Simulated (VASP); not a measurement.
## Zn: single point with LDA

The system is Zn.

```
Zn
1.0
     2.72237    0.00000    0.00000
    -1.36118    2.35764    0.00000
     0.00000    0.00000    5.06340
Zn
2
Direct
  0.33333 0.66667 0.25000
  0.66667 0.33333 0.75000
```

```
Program             : VASP 6.6.1
Task                : single point
Functional          : LDA
Potentials or basis : VASP PAW LDA potentials, release 64 (Zn)
Cutoff              : 500 eV
k mesh              : 14 × 14 × 7
Occupations         : gaussian, width 0.02 eV
Spin                : no spin polarisation
```

The pressure is -11.3 GPa. The band gap on the k mesh is zero (bands 12 and 13 overlap by 4.49 eV).

Stress tensor (GPa, compression positive):
```
-12.50   0.00   0.00
  0.00 -12.50   0.00
  0.00   0.00  -8.94
```

Levels at points of the mesh, in eV from the Fermi level:
```
           k point  band 8  band 9  band 10  band 11  band 12  band 13  band 14  band 15  band 16  band 17
(0.00, 0.00, 0.00)   -7.24   -7.24    -7.06    -7.06    -3.27    -3.14    12.89    16.47    16.47    16.60
(0.50, 0.00, 0.00)   -7.07   -6.90    -6.88    -2.60    -2.13     2.41     3.48     3.60     5.63     9.69
```

It took 22 s on 1 thread of Intel Xeon 8481C (shared host), peak memory 0.16 GiB.

Caveat: the cell stands under tension.
